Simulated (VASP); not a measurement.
Wanted: the native input for a VASP 6.6.1 run.

- Task: relaxation of shape and atoms at fixed volume
- Functional: PBE
- Potentials or basis: VASP PAW PBE potentials, release 64 (Re)
- Cutoff: 600 eV
- k mesh: 18 × 18 × 10
- Occupations: gaussian, width 0.1 eV
- Spin: no spin polarisation
- Dipole correction: no
- Further INCAR settings: ALGO = Fast; EDIFF = 1e-06; IBRION = 2; EDIFFG = -0.01; NSW = 50; ISIF = 4

The structure of Re lies in POSCAR:

```
Re
1.0
    2.7181926215      0.0000000000      0.0000000000
   -1.3590963107      2.3540238626      0.0000000000
    0.0000000000      0.0000000000      4.3925413419
Re
2
Direct
    0.3333333333      0.6666666667      0.2500000000
    0.6666666667      0.3333333333      0.7500000000
```

One way to write it, as run:

INCAR

```
SYSTEM = Re
PREC = Accurate
ENCUT = 600
EDIFF = 1E-6
ISMEAR = 0
SIGMA = 0.1
LREAL = .False.
LASPH = .True.
NELM = 100
ALGO = Fast
ISIF = 4
LWAVE = .False.
LCHARG = .False.
GGA = PE
IBRION = 2
NSW = 50
EDIFFG = -0.01
```

KPOINTS

```
regular mesh
0
Gamma
  18 18 10
  0 0 0
```

Potentials or basis: VASP PAW PBE potentials, release 64 (Re).

Run with:

```console
$ cat potpaw_PBE.64/Re/POTCAR > POTCAR
$ mpirun -np 1 vasp_std > vasp.out
```

It gave:

* Pressure after relaxing: 25.9 GPa
* Band gap on the k mesh: zero (bands 7 and 8 overlap by 3.45 eV)

Caveat: spin-orbit coupling is left out, which moves the levels of the heavy elements.

It took 34 s on 1 thread of Intel(R) Xeon(R) 6975P-C (Granite Rapids), with other jobs on the host, peak memory 0.22 GiB.
